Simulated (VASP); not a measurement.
## W: single point with PBE

System: W, a slab with vacuum.

```
CELL_PARAMETERS angstrom
3.18356 0.00000 0.00000
0.00000 3.18356 0.00000
0.00000 0.00000 24.55068
ATOMIC_POSITIONS crystal
W 0.50000 0.50000 0.31191
W 0.00000 0.00000 0.36953
W 0.50000 0.50000 0.43577
W 0.00000 0.00000 0.50000
W 0.50000 0.50000 0.56423
W 0.00000 0.00000 0.63047
W 0.50000 0.50000 0.68809
```

```
Program                : VASP 6.6.1
Task                   : single point
Functional             : PBE
Potentials or basis    : VASP PAW PBE potentials, release 64 (W_sv)
Cutoff                 : 520 eV
k mesh                 : 11 × 11 × 1
Occupations            : gaussian, width 0.1 eV
Spin                   : no spin polarisation
Dipole correction      : yes
Further INCAR settings : ALGO = Fast; EDIFF = 1e-07; NBANDS = 58
```

```
Largest force          : 0.048 eV/Å
Band gap on the k mesh : zero (bands 49 and 50 overlap by 1.80 eV)
```

Forces in eV/Å, atoms in the order of the input:
```
W    0.000  0.000 -0.048
W    0.000  0.000  0.003
W    0.000  0.000 -0.003
W    0.000  0.000  0.000
W    0.000  0.000  0.003
W    0.000  0.000 -0.003
W    0.000  0.000  0.048
```

Levels at points of the mesh, in eV from the Fermi level:
```csv
k point,band 46,band 47,band 48,band 49,band 50,band 51,band 52,band 53
"(0.00, 0.00, 0.00)",-0.54,-0.54,-0.49,-0.26,-0.21,-0.04,-0.04,0.20
```

It took 14 min on 1 thread of Oxide Virtual Turin-like Processor, with other jobs on the host, peak memory 0.41 GiB.

Caveat: spin-orbit coupling is left out, which moves the levels of the heavy elements.
